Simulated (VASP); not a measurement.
**Si7B: single point with PBE**

Si7B:

```
CELL_PARAMETERS angstrom
6.73968 0.00000 0.00000
-3.36984 5.83674 0.00000
0.00000 0.00000 3.83100
ATOMIC_POSITIONS crystal
Si 0.58914 0.79457 0.50000
Si 0.20543 0.79457 0.50000
Si 0.20543 0.41086 0.50000
Si 0.79457 0.58914 0.50000
Si 0.79457 0.20543 0.50000
Si 0.41086 0.20543 0.50000
Si 0.00000 0.00000 0.00000
B 0.00000 0.00000 0.50000
```

The cell was generated, and may not be a known phase.

| Item | Value |
| --- | --- |
| Program | VASP 6.6.1 |
| Task | single point |
| Functional | PBE |
| Potentials or basis | VASP PAW PBE potentials, release 64 (Si, B) |
| Cutoff | 500 eV |
| k mesh | 4 × 4 × 3 |
| Occupations | gaussian, width 0.2 eV |
| Spin | no spin polarisation |
| Dipole correction | no |
| Further INCAR settings | ALGO = Normal; EDIFF = 1e-06; NBANDS = 26 |

```json
{
  "Pressure": "0.0 GPa",
  "Largest force": "0.008 eV/Å",
  "Band gap on the k mesh": "zero (an odd number of electrons rules out a gap without spin polarisation)"
}
```

Forces on the atoms (eV/Å):
```
Si   0.007  0.004  0.000
Si  -0.007  0.004  0.000
Si   0.000 -0.008  0.000
Si   0.000  0.008  0.000
Si   0.007 -0.004  0.000
Si  -0.007 -0.004  0.000
Si   0.000  0.000  0.000
B    0.000  0.000  0.000
```

Stress tensor (GPa, compression positive):
```
 0.03  0.00  0.00
 0.00  0.03  0.00
 0.00  0.00 -0.13
```

Levels at points of the mesh, in eV from the Fermi level:
| k point | band 13 | band 14 | band 15 | band 16 | band 17 | band 18 |
| --- | --- | --- | --- | --- | --- | --- |
| (0.00, 0.00, 0.00) | -0.37 | -0.32 | 0.99 | 0.99 | 1.01 | 1.01 |
| (0.50, 0.00, 0.00) | -0.79 | -0.69 | 0.61 | 0.65 | 0.66 | 0.85 |

It took 40 s on 1 thread of Intel Xeon 8481C (shared host), peak memory 0.24 GiB.

Caveat: the k points lie up to 0.55 Å⁻¹ apart, too coarse for converged energies and pressures of a metal; an odd number of electrons without spin polarisation forces a metal; a magnetic or distorted state may lie lower.
